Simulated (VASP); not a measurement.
# BSbH2 in VASP: notebook

The runs below take BSbH2 through single point, with PBE+D3(BJ), r2SCAN.

All numbers are computed with VASP 6.6.1; they aren't measurements. Logs are shortened: lines on timing, memory, paths and dates and some standing lists are left out, and cuts for length are marked.

### 1 The cell of the first run

The cell holds a slab with vacuum, 4 atoms: a = 3.881 Å, b = 3.881 Å, c = 32.000 Å, α = 90.00°, β = 90.00°, γ = 120.00°.

### 2 Single point, PBE+D3(BJ) (biaxial strain +0.040, then relaxed in part)

INCAR reads:

```
PREC = Accurate
ENCUT = 420
EDIFF = 1E-6
ISMEAR = 0
SIGMA = 0.02
LREAL = F
LASPH = T
NELM = 120
ALGO = Normal
ISIF = 2
LWAVE = F
LCHARG = F
LDIPOL = T
IDIPOL = 3
DIPOL = 0.5 0.5 0.496
GGA = PE
IVDW = 12
NBANDS = 13
GGA_COMPAT = F
NELMDL = -8
```

KPOINTS reads:

```
Automatic mesh
0
Gamma
  9 9 1
```

POSCAR reads:

```
BSbH2
1.0
    3.8808962106      0.0000000000      0.0000000000
   -1.9404481053      3.3609547078      0.0000000000
    0.0000000000      0.0000000000     32.0000000000
B Sb H
1 1 2
Direct
    0.3333333333      0.6666666667      0.5090715756
    0.6666666667      0.3333333333      0.4902817657
    0.3333333333      0.6666666667      0.5468005225
    0.6666666667      0.3333333333      0.4366586363
```

Potentials or basis: VASP PAW PBE potentials, release 64 (B, Sb, H).

Command:

```console
$ cat potpaw_PBE.64/B/POTCAR potpaw_PBE.64/Sb/POTCAR potpaw_PBE.64/H/POTCAR > POTCAR
$ mpirun -np 1 vasp_std > vasp.out
```

OUTCAR:

```text
PREC = Accurate
   ENCUT = 420
   EDIFF = 1E-6
   ISMEAR = 0
   LREAL = F
   LASPH = T
   NELM = 120
   ISIF = 2
   GGA = PE
   IVDW = 12
   NELMDL = -8
 IVDW          = 12

 ion  position               nearest neighbor table
   1  0.333  0.667  0.509-   3 1.21   2 2.32   2 2.32   2 2.32
   2  0.667  0.333  0.490-   4 1.72   1 2.32   1 2.32   1 2.32
   3  0.333  0.667  0.547-   1 1.21
   4  0.667  0.333  0.437-   2 1.72

  LATTYP: Found a hexagonal cell.
 ALAT       =     3.8808962106
 C/A-ratio  =     8.2455181132

  Lattice vectors:

 A1 = (   3.8808962106,   0.0000000000,   0.0000000000)
 A2 = (  -1.9404481053,   3.3609547078,   0.0000000000)
 A3 = (   0.0000000000,   0.0000000000,  32.0000000000)

Analysis of symmetry for initial positions (statically):
=====================================================================
 Subroutine PRICEL returns:
 Original cell was already a primitive cell.

 Routine SETGRP: Setting up the symmetry group for a
 hexagonal supercell.

 Subroutine GETGRP returns: Found  6 space group operations
 (whereof  6 operations were pure point group operations)
 out of a pool of 24 trial point group operations.

The static configuration has the point symmetry C_3v.

Analysis of symmetry for dynamics (positions and initial velocities):
=====================================================================
 Subroutine PRICEL returns:
 Original cell was already a primitive cell.

 Routine SETGRP: Setting up the symmetry group for a
 hexagonal supercell.

 Subroutine GETGRP returns: Found  6 space group operations
 (whereof  6 operations were pure point group operations)
 out of a pool of 24 trial point group operations.

The dynamic configuration has the point symmetry C_3v.

 Subroutine INISYM returns: Found  6 space group operations
 (whereof  6 operations are pure point group operations),
 and found     1 'primitive' translations

----------------------------------------------------------------------------------------

                                     Primitive cell

  volume of cell :     417.3925

  direct lattice vectors                    reciprocal lattice vectors
     3.880896211  0.000000000  0.000000000     0.257672441  0.148767253  0.000000000
    -1.940448105  3.360954708  0.000000000     0.000000000  0.297534506  0.000000000
     0.000000000  0.000000000 32.000000000     0.000000000  0.000000000  0.031250000

  length of vectors
     3.880896211  3.880896211 32.000000000     0.297534506  0.297534506  0.031250000

  position of ions in fractional coordinates (direct lattice)
     0.333333333  0.666666667  0.509071576
     0.666666667  0.333333333  0.490281766
     0.333333333  0.666666667  0.546800522
     0.666666667  0.333333333  0.436658636

  ion indices of the primitive-cell ions
   primitive index   ion index
                 1           1
                 2           2
                 3           3
                 4           4

----------------------------------------------------------------------------------------

 KPOINTS: Automatic mesh

Automatic generation of k-mesh.
 Grid dimensions read from file:
 generate k-points for:    9    9    1

 Generating k-lattice:

  Cartesian coordinates                     Fractional coordinates (reciprocal lattice)
     0.028630271  0.016529695  0.000000000     0.111111111  0.000000000  0.000000000
     0.000000000  0.033059390  0.000000000     0.000000000  0.111111111  0.000000000
     0.000000000  0.000000000  0.031250000     0.000000000  0.000000000  1.000000000

  Length of vectors
     0.033059390  0.033059390  0.031250000

  Shift w.r.t. Gamma in fractional coordinates (k-lattice)
     0.000000000  0.000000000  0.000000000

 Subroutine IBZKPT returns following result:
 ===========================================

 Found     12 irreducible k-points:

 Following reciprocal coordinates:
            Coordinates               Weight
  0.000000  0.000000  0.000000      1.000000
  0.111111 -0.000000  0.000000      6.000000
  0.222222 -0.000000  0.000000      6.000000
  0.333333  0.000000  0.000000      6.000000
  0.444444 -0.000000  0.000000      6.000000
  0.111111  0.111111  0.000000      6.000000
  0.222222  0.111111  0.000000     12.000000
  0.333333  0.111111  0.000000     12.000000
  0.444444  0.111111  0.000000      6.000000
  0.222222  0.222222  0.000000      6.000000
  0.333333  0.222222  0.000000     12.000000
  0.333333  0.333333  0.000000      2.000000
   k-points           NKPTS =     12   k-points in BZ     NKDIM =     12   number of bands    NBANDS=     13
   number of dos      NEDOS =    301   number of ions     NIONS =      4
   total plane-waves  NPLWV = 169344
   dimension x,y,z NGX =    28 NGY =   28 NGZ =  216
   dimension x,y,z NGXF=    56 NGYF=   56 NGZF=  432
   ions per type =               1   1   2
   NGX,Y,Z   is equivalent  to a cutoff of  11.99, 11.99, 11.22 a.u.
   NGXF,Y,Z  is equivalent  to a cutoff of  23.99, 23.99, 22.44 a.u.
 SYSTEM =  unknown system
   PREC   = accura    normal or accurate (medium, high low for compatibility)
   ISTART =      0    job   : 0-new  1-cont  2-samecut
   ICHARG =      2    charge: 1-file 2-atom 10-const
   ISPIN  =      1    spin polarized calculation?
   LNONCOLLINEAR =      F non collinear calculations
   LSORBIT =      F    spin-orbit coupling
   LASPH  =      T    aspherical Exc in radial PAW
   ENCUT  =  420.0 eV  30.87 Ry    5.56 a.u.   6.49  6.49 53.47*2*pi/ulx,y,z
   NELM   =    120;   NELMIN=  2; NELMDL= -8     # of ELM steps
   EDIFF  = 0.1E-05   stopping-criterion for ELM
   LREAL  =      F    real-space projection
   EDIFFG = 0.1E-04   stopping-criterion for IOM
   NSW    =      0    number of steps for IOM
   IBRION =     -1    ionic relax: 0-MD 1-quasi-New 2-CG
   NFREE  =      0    steps in history (QN), initial steepest desc. (CG)
   ISIF   =      2    stress and relaxation
   ISYM   =      2    0-nonsym 1-usesym 2-fastsym
   POTIM  = 0.5000    time-step for ionic-motion
   TEBEG  =    0.0;   TEEND  =   0.0 temperature during run
   PSTRESS=    0.0 pullay stress
   NELECT =      10.0000    total number of electrons
   NUPDOWN=      -1.0000    fix difference up-down
   EMIN   =  10.00;   EMAX   =-10.00  energy-range for DOS
   EFERMI =   0.00;   METHOD = LEGACY
   ISMEAR =     0;   SIGMA  =   0.02  broadening in eV -4-tet -1-fermi 0-gaus
   EFERMI_NEDOS =   21; number of points for ismear=-14 and -15
   IALGO  =     38    algorithm
   IMIX   =      4    mixing-type and parameters
     AMIX     =   0.40;   BMIX     =  1.00
     AMIX_MAG =   1.60;   BMIX_MAG =  1.00
  volume/ion in A,a.u.               =     104.35       704.18
  Fermi-wavevector in a.u.,A,eV,Ry     =   0.471947  0.891851  3.030480  0.222734
  Thomas-Fermi vector in A             =   1.464875
   LORBIT       =      0    0 simple, 1 ext, 2 COOP (PROOUT), +10 PAW based schemes
   GGA     = PE    functional components
   LHFCALC =     F    Hartree Fock is set to
   AEXX    =    0.0000 exact exchange contribution
   IVDW    =    12    specifies the selected vdW correction
   LEPSILON=     F    determine dielectric tensor
   LRPA    =     F    only Hartree local field effects (RPA)
 non-spin polarized calculation
 Gauss-broadening in eV      SIGMA  =   0.02
  energy-cutoff  :      420.00
  volume of cell :      417.39
 maximum number of plane-waves:      8231
 NGX is ok and might be reduce to    28
   NGX = 13   NGY = 13   NGZ =107

 number of electron      10.0000001 magnetization

 dipolmoment           0.000000      0.000000      0.016887 electrons x Angstroem

 Free energy of the ion-electron system (eV)
  ---------------------------------------------------
  ext. energy  EPLUGINS =         0.00000000
  ---------------------------------------------------
  free energy    TOTEN  =       -16.83430987 eV

  energy without entropy =      -16.83430987  energy(sigma->0) =      -16.83430987

 E-fermi :  -3.8653     XC(G=0):  -1.5364

 val. band max:       -3.9635780879   @ k =   0.0000   0.0000   0.0000
 cond. band min:      -1.8968557755   @ k =   0.0000   0.0000   0.0000
 fundamental gap:      2.0667223124
 Fermi energy:        -3.8652970858

 k-point     1 :       0.0000    0.0000    0.0000
  band No.  band energies     occupation
      1     -15.0586      2.00000
      2      -9.9135      2.00000
      3      -6.1092      2.00000
      4      -3.9636      2.00000
      5      -3.9636      2.00000
      6      -1.8969      0.00000
      7       0.1292      0.00000
      8       0.5652      0.00000
      9       0.5652      0.00000
     10       0.6551      0.00000
     11       1.0539      0.00000
     12       1.3077      0.00000
     13       1.6281      0.00000

 k-point     2 :       0.1111   -0.0000    0.0000
  band No.  band energies     occupation
      1     -14.9255      2.00000
      2      -9.8764      2.00000
      3      -6.1541      2.00000
      4      -4.9895      2.00000
      5      -4.2448      2.00000
      6      -1.1433      0.00000
      7       0.1019      0.00000
      8       0.5202      0.00000
      9       0.9466      0.00000
     10       1.0284      0.00000
     11       1.2197      0.00000
     12       1.4682      0.00000
     13       1.7741      0.00000
[... 129 lines left out ...]
 k-point    11 :       0.3333    0.2222    0.0000
  band No.  band energies     occupation
      1     -13.0628      2.00000
      2     -10.8672      2.00000
      3      -7.4478      2.00000
      4      -7.0320      2.00000
      5      -6.4623      2.00000
      6       0.4083      0.00000
      7       0.7481      0.00000
      8       1.4205      0.00000
      9       2.1818      0.00000
     10       3.4317      0.00000
     11       3.5984      0.00000
     12       4.0030      0.00000
     13       4.2377      0.00000

 k-point    12 :       0.3333    0.3333    0.0000
  band No.  band energies     occupation
      1     -12.8174      2.00000
      2     -11.0482      2.00000
      3      -7.4843      2.00000
      4      -7.1852      2.00000
      5      -6.6463      2.00000
      6       0.6186      0.00000
      7       0.7132      0.00000
      8       2.0479      0.00000
      9       2.2546      0.00000
     10       3.7968      0.00000
     11       3.8023      0.00000
     12       4.4881      0.00000
     13       4.6856      0.00000

------------------------ aborting loop because EDIFF is reached ----------------------------------------

 vacuum level on the upper side and lower side of the slab       (xc-potential included)         0.108        -0.122

 Edisp (eV)   -0.35858

 E8    (eV) :    -0.1497

  FORCE on cell =-STRESS in cart. coord.  units (eV):
  Direction    XX          YY          ZZ          XY          YZ          ZX
  --------------------------------------------------------------------------------------
  -------------------------------------------------------------------------------------
  Total      -2.27939    -2.27939     0.10183     0.00000     0.00000     0.00000
  in kB      -8.74951    -8.74951     0.39086     0.00000     0.00000     0.00000
  external pressure =       -5.70 kB  Pullay stress =        0.00 kB

 VOLUME and BASIS-vectors are now :
 -----------------------------------------------------------------------------
  energy-cutoff  :      420.00
  volume of cell :      417.39
      direct lattice vectors                 reciprocal lattice vectors
     3.880896211  0.000000000  0.000000000     0.257672441  0.148767253  0.000000000
    -1.940448105  3.360954708  0.000000000     0.000000000  0.297534506  0.000000000
     0.000000000  0.000000000 32.000000000     0.000000000  0.000000000  0.031250000

 POSITION                                       TOTAL-FORCE (eV/Angst)
 -----------------------------------------------------------------------------------
     -0.00000      2.24064     16.29029         0.000000      0.000000     -0.010413
      1.94045      1.12032     15.68902         0.000000     -0.000000      0.083966
     -0.00000      2.24064     17.49762        -0.000000     -0.000000      0.021018
      1.94045      1.12032     13.97308        -0.000000      0.000000     -0.094571
 -----------------------------------------------------------------------------------
    total drift:                                0.000000     -0.000000      0.000038

  FREE ENERGIE OF THE ION-ELECTRON SYSTEM (eV)
  ---------------------------------------------------
  free  energy   TOTEN  =       -17.1928856204 eV

  energy  without entropy=      -17.1928856204  energy(sigma->0) =      -17.19288562

 vacuum level on the upper side and lower side of the slab         1.195         0.961
```

It took 65 s on 1 thread of Intel Xeon 6975P-C (Granite Rapids), shared host; peak memory 0.44 GiB.

Results:

```
Free energy                : -17.1929 eV
Largest force              : 0.095 eV/Å
Band gap on the k mesh     : 2.07 eV, direct
Dispersion energy per atom : -0.090 eV
```

Forces on the atoms (eV/Å):
```
B    0.000  0.000 -0.010
Sb   0.000  0.000  0.084
H    0.000  0.000  0.021
H    0.000  0.000 -0.095
```

Levels at points of the mesh, in eV from the valence-band top:
```tsv
k point	band 3	band 4	band 5	band 6	band 7	band 8
(0.00, 0.00, 0.00)	-2.15	0.00	0.00	2.07	4.09	4.53
```

Caveat: the cell differs from its parent crystal (biaxial strain +0.040, then relaxed in part); spin-orbit coupling is left out, which moves the levels of the heavy elements.

### 3 Single point, PBE+D3(BJ) (biaxial strain +0.070, then relaxed in part)

INCAR reads:

```
SYSTEM = BSbH2
  PREC = Accurate
  ENCUT = 420
  EDIFF = 1E-6
  ISMEAR = 0
  SIGMA = 0.02
  LREAL = .FALSE.
  LASPH = .TRUE.
  NELM = 120
  ALGO = Normal
  ISIF = 2
  LWAVE = .FALSE.
  LCHARG = .FALSE.
  LDIPOL = .TRUE.
  IDIPOL = 3
  DIPOL = 0.5 0.5 0.496
  GGA = PE
  IVDW = 12
  NBANDS = 13
  GGA_COMPAT = .FALSE.
  NELMDL = -8
```

KPOINTS reads:

```
Automatic mesh
0
G
  9 9 1
  0 0 0
```

POSCAR reads:

```
BSbH2
1.0
    3.9928451398      0.0000000000      0.0000000000
   -1.9964225699      3.4579053244      0.0000000000
    0.0000000000      0.0000000000     32.0000000000
B Sb H
1 1 2
Direct
    0.3333333333      0.6666666667      0.5087649752
    0.6666666667      0.3333333333      0.4905897145
    0.3333333333      0.6666666667      0.5464819681
    0.6666666667      0.3333333333      0.4369758423
```

Potentials or basis: VASP PAW PBE potentials, release 64 (B, Sb, H).

Command:

```console
$ cat potpaw_PBE.64/B/POTCAR potpaw_PBE.64/Sb/POTCAR potpaw_PBE.64/H/POTCAR > POTCAR
$ mpirun -np 1 vasp_std > vasp.out
```

It took 62 s on 1 thread of Intel Xeon 6975P-C (Granite Rapids), shared host; peak memory 0.43 GiB.

Results (log left out):

- Free energy: -17.0280 eV
- Largest force: 0.093 eV/Å
- Band gap on the k mesh: 1.64 eV, direct
- Dispersion energy per atom: -0.085 eV

Forces on the atoms (eV/Å):
```
B    0.000  0.000 -0.012
Sb   0.000  0.000  0.090
H    0.000  0.000  0.015
H    0.000  0.000 -0.093
```

Levels at points of the mesh, in eV from the valence-band top:
```
           k point  band 3  band 4  band 5  band 6  band 7  band 8
(0.00, 0.00, 0.00)   -1.96    0.00    0.00    1.64    4.28    4.39
```

Caveat: the cell differs from its parent crystal (biaxial strain +0.070, then relaxed in part); spin-orbit coupling is left out, which moves the levels of the heavy elements.

(Part 1 of 2 ends here.)
